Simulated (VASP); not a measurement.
# WS2 in VASP: single point with PBEsol

Aim: the single point of WS2 with PBEsol.

All numbers are computed with VASP 6.6.1; they aren't measurements. Logs are shortened: lines on timing, memory, paths and dates and some standing lists are left out, and cuts for length are marked.

### 1 The cell of the first run

The cell holds a sheet with vacuum, 3 atoms: a = 3.124 Å, b = 3.124 Å, c = 19.145 Å, α = 90.00°, β = 90.00°, γ = 120.00°.

### 2 Single point, PBEsol

INCAR

```
SYSTEM = WS2
PREC = Accurate
ENCUT = 400
EDIFF = 1E-6
ISMEAR = 0
SIGMA = 0.03
LREAL = .FALSE.
LASPH = .TRUE.
NELM = 120
ALGO = Normal
ISIF = 2
LWAVE = .FALSE.
LCHARG = .FALSE.
LDIPOL = .TRUE.
IDIPOL = 3
DIPOL = 0.5 0.5 0.500
GGA = PS
NBANDS = 20
GGA_COMPAT = .FALSE.
NELMDL = -8
```

KPOINTS

```
regular mesh
0
G
  12 12 1
  0 0 0
```

POSCAR

```
WS2
1.0
    3.1238469200      0.0000000000      0.0000000000
   -1.5619234600      2.7053307902      0.0000000000
    0.0000000000      0.0000000000     19.1450426228
S W
2 1
Direct
    0.6666666667      0.3333333333      0.4178627417
    0.6666666667      0.3333333333      0.5821372583
    0.3333333333      0.6666666667      0.5000000000
```

Potentials or basis: VASP PAW PBE potentials, release 64 (S, W_sv).

Command:

```console
> cat potpaw_PBE.64/S/POTCAR potpaw_PBE.64/W_sv/POTCAR > POTCAR
> mpirun -np 1 vasp_std > vasp.out
```

OUTCAR:

```text
SYSTEM = WS2
   PREC = Accurate
   ENCUT = 400
   EDIFF = 1E-6
   ISMEAR = 0
   LREAL = .FALSE.
   LASPH = .TRUE.
   NELM = 120
   ISIF = 2
   GGA = PS
   NELMDL = -8

 ion  position               nearest neighbor table
   1  0.667  0.333  0.418-   3 2.39   3 2.39   3 2.39
   2  0.667  0.333  0.582-   3 2.39   3 2.39   3 2.39
   3  0.333  0.667  0.500-   1 2.39   2 2.39   1 2.39   2 2.39   1 2.39   2 2.39

  LATTYP: Found a hexagonal cell.
 ALAT       =     3.1238469200
 C/A-ratio  =     6.1286750321

  Lattice vectors:

 A1 = (   3.1238469200,   0.0000000000,   0.0000000000)
 A2 = (  -1.5619234600,   2.7053307902,   0.0000000000)
 A3 = (   0.0000000000,   0.0000000000,  19.1450426228)

Analysis of symmetry for initial positions (statically):
=====================================================================
 Subroutine PRICEL returns:
 Original cell was already a primitive cell.

 Routine SETGRP: Setting up the symmetry group for a
 hexagonal supercell.

 Subroutine GETGRP returns: Found 12 space group operations
 (whereof 12 operations were pure point group operations)
 out of a pool of 24 trial point group operations.

The static configuration has the point symmetry D_3h.

Analysis of symmetry for dynamics (positions and initial velocities):
=====================================================================
 Subroutine PRICEL returns:
 Original cell was already a primitive cell.

 Routine SETGRP: Setting up the symmetry group for a
 hexagonal supercell.

 Subroutine GETGRP returns: Found 12 space group operations
 (whereof 12 operations were pure point group operations)
 out of a pool of 24 trial point group operations.

The dynamic configuration has the point symmetry D_3h.

 Subroutine INISYM returns: Found 12 space group operations
 (whereof 12 operations are pure point group operations),
 and found     1 'primitive' translations

----------------------------------------------------------------------------------------

                                     Primitive cell

  volume of cell :     161.7955

  direct lattice vectors                    reciprocal lattice vectors
     3.123846920  0.000000000  0.000000000     0.320118119  0.184820282  0.000000000
    -1.561923460  2.705330790  0.000000000     0.000000000  0.369640564  0.000000000
     0.000000000  0.000000000 19.145042623     0.000000000  0.000000000  0.052232843

[... 82 lines left out ...]
   NSW    =      0    number of steps for IOM
   IBRION =     -1    ionic relax: 0-MD 1-quasi-New 2-CG
   NFREE  =      0    steps in history (QN), initial steepest desc. (CG)
   ISIF   =      2    stress and relaxation
   ISYM   =      2    0-nonsym 1-usesym 2-fastsym
   POTIM  = 0.5000    time-step for ionic-motion
   TEBEG  =    0.0;   TEEND  =   0.0 temperature during run
   PSTRESS=    0.0 pullay stress
   NELECT =      26.0000    total number of electrons
   NUPDOWN=      -1.0000    fix difference up-down
   EMIN   =  10.00;   EMAX   =-10.00  energy-range for DOS
   EFERMI =   0.00;   METHOD = LEGACY
   ISMEAR =     0;   SIGMA  =   0.03  broadening in eV -4-tet -1-fermi 0-gaus
   EFERMI_NEDOS =   21; number of points for ismear=-14 and -15
   IALGO  =     38    algorithm
   IMIX   =      4    mixing-type and parameters
     AMIX     =   0.40;   BMIX     =  1.00
     AMIX_MAG =   1.60;   BMIX_MAG =  1.00
  volume/ion in A,a.u.               =      53.93       363.95
  Fermi-wavevector in a.u.,A,eV,Ry     =   0.890042  1.681935 10.778190  0.792175
  Thomas-Fermi vector in A             =   2.011681
   LORBIT       =      0    0 simple, 1 ext, 2 COOP (PROOUT), +10 PAW based schemes
   GGA     = PS    functional components
   LHFCALC =     F    Hartree Fock is set to
   AEXX    =    0.0000 exact exchange contribution
   IVDW    =     0    specifies the selected vdW correction
   LEPSILON=     F    determine dielectric tensor
   LRPA    =     F    only Hartree local field effects (RPA)
 non-spin polarized calculation
 Gauss-broadening in eV      SIGMA  =   0.03
  energy-cutoff  :      400.00
  volume of cell :      161.80
 maximum number of plane-waves:      2957
   NGX = 11   NGY = 11   NGZ = 63

 dipolmoment           0.000000      0.000000      0.000000 electrons x Angstroem

 number of electron      25.9999999 magnetization

 dipolmoment           0.000000      0.000000     -0.000000 electrons x Angstroem

 Free energy of the ion-electron system (eV)
  ---------------------------------------------------
  ext. energy  EPLUGINS =         0.00000000
  ---------------------------------------------------
  free energy    TOTEN  =       -25.24246158 eV

  energy without entropy =      -25.24246158  energy(sigma->0) =      -25.24246158

 E-fermi :  -1.4052     XC(G=0):  -4.1037

 val. band max:       -1.5936562580   @ k =   0.3333   0.3333   0.0000
 cond. band min:       0.3968699962   @ k =   0.1667   0.1667   0.0000
 fundamental gap:      1.9905262542
 Fermi energy:        -1.4051853913

 k-point     1 :       0.0000    0.0000    0.0000
  band No.  band energies     occupation
      1     -75.4726      2.00000
      2     -39.7696      2.00000
      3     -39.5482      2.00000
      4     -39.5482      2.00000
      5     -16.5640      2.00000
      6     -14.8702      2.00000
[... 426 lines left out ...]
     19       5.6721      0.00000
     20       7.7882      0.00000

------------------------ aborting loop because EDIFF is reached ----------------------------------------

 vacuum level on the upper side and lower side of the slab       (xc-potential included)        -0.119        -0.119

  FORCE on cell =-STRESS in cart. coord.  units (eV):
  Direction    XX          YY          ZZ          XY          YZ          ZX
  --------------------------------------------------------------------------------------
  -------------------------------------------------------------------------------------
  Total        0.8006863      0.8006863      0.2006177      0.0000000      0.0000000     -0.0000000
  in kB        7.9287831      7.9287831      1.9866139      0.0000000      0.0000000     -0.0000000
  external PRESSURE =       5.9480601 kB  Pullay stress =       0.0000000 kB

 VOLUME and BASIS-vectors are now :
 -----------------------------------------------------------------------------
  energy-cutoff  :      400.00
  volume of cell :      161.80
      direct lattice vectors                 reciprocal lattice vectors
     3.123846920  0.000000000  0.000000000     0.320118119  0.184820282  0.000000000
    -1.561923460  2.705330790  0.000000000     0.000000000  0.369640564  0.000000000
     0.000000000  0.000000000 19.145042623     0.000000000  0.000000000  0.052232843

 POSITION                                       TOTAL-FORCE (eV/Angst)
 -----------------------------------------------------------------------------------
      1.56192      0.90178      8.00000        -0.000000     -0.000000     -0.072384
      1.56192      0.90178     11.14504        -0.000000      0.000000      0.072384
     -0.00000      1.80355      9.57252         0.000000      0.000000      0.000000
 -----------------------------------------------------------------------------------
    total drift:                                0.000000     -0.000000     -0.000000

  FREE ENERGIE OF THE ION-ELECTRON SYSTEM (eV)
  ---------------------------------------------------
  free  energy   TOTEN  =       -25.2424615825 eV

  energy  without entropy=      -25.2424615825  energy(sigma->0) =      -25.24246158

 vacuum level on the upper side and lower side of the slab         3.991         3.991
```

It took 76 s on 1 thread of Intel Xeon 8481C, shared host; peak memory 0.22 GiB.

Results:

```
Free energy            : -25.2425 eV
Largest force          : 0.072 eV/Å
Band gap on the k mesh : 1.99 eV (least direct gap 2.04 eV)
```

Forces on the atoms (eV/Å):
```
S    0.000  0.000 -0.072
S    0.000  0.000  0.072
W    0.000  0.000  0.000
```

Levels at points of the mesh, in eV from the valence-band top:
```csv
k point,band 10,band 11,band 12,band 13,band 14,band 15,band 16,band 17
"(0.00, 0.00, 0.00)",-2.28,-1.52,-1.52,-0.22,3.05,3.05,3.20,3.20
"(0.50, 0.00, 0.00)",-3.43,-2.26,-1.13,-0.99,3.11,3.48,4.10,4.90
```

Caveat: the PAW data sets were made with another functional, which shifts forces and pressure a little; spin-orbit coupling is left out, which moves the levels of the heavy elements.
